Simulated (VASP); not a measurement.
Wanted: the native input for a VASP 6.6.1 run.

```yaml
Task: single point
Functional: PBEsol
Potentials_or_basis: VASP PAW PBE potentials, release 64 (O, Co, Pt)
Cutoff: 520 eV
k_mesh: 12 × 12 × 1
Occupations: gaussian, width 0.1 eV
Spin: no spin polarisation
Dipole_correction: yes
Further_INCAR_settings: ALGO = Normal; EDIFF = 1e-06; NBANDS = 35
```

The structure of Co2PtO4 lies in POSCAR:

```
Co2PtO4
1.0
    2.8101831225      0.0000000000      0.0000000000
   -1.4050915613      2.4336899734      0.0000000000
    0.0000000000      0.0000000000     22.8253249521
O Co Pt
4 2 1
Direct
    0.0000000000      0.0000000000      0.3307315234
    0.6666666667      0.3333333333      0.4129111604
    0.6666666667      0.3333333333      0.5870880896
    0.3333333333      0.6666666667      0.6692686280
    0.3333333333      0.6666666667      0.3692411513
    0.0000000000      0.0000000000      0.6307598087
    0.6666666667      0.3333333333      0.4999996385
```

The input as run:

INCAR

```
SYSTEM = Co2PtO4
PREC = Accurate ; ENCUT = 520
EDIFF = 1E-6 ; ISMEAR = 0
SIGMA = 0.1 ; LREAL = .False.
LASPH = .True. ; NELM = 100
ALGO = Normal ; ISIF = 2
LWAVE = .False. ; LCHARG = .False.
LDIPOL = .True. ; IDIPOL = 3
DIPOL = 0.5 0.5 0.500 ; GGA = PS
NBANDS = 35
```

KPOINTS

```
Automatic mesh
0
Gamma
  12 12 1
  0 0 0
```

Potentials or basis: VASP PAW PBE potentials, release 64 (O, Co, Pt).

Run with:

```console
$ cat potpaw_PBE.64/O/POTCAR potpaw_PBE.64/Co/POTCAR potpaw_PBE.64/Pt/POTCAR > POTCAR
$ mpirun -np 1 vasp_std > vasp.out
```

It gave:

```yaml
Largest_force: 0.045 eV/Å
Band_gap_on_the_k_mesh: zero (band 26 reaches -1.05 eV, above the bottom of band 27 at -1.29 eV)
```

Caveat: the PAW data sets were made with another functional, which shifts forces and pressure a little; spin-orbit coupling is left out, which moves the levels of the heavy elements; the run has no spin polarisation; semilocal functionals often make such compounds metallic where correlation or magnetic order opens a gap, which also shifts bond lengths.

It took 5 min on 1 thread of Intel Xeon 6975P-C, with other jobs on the host, peak memory 0.37 GiB.
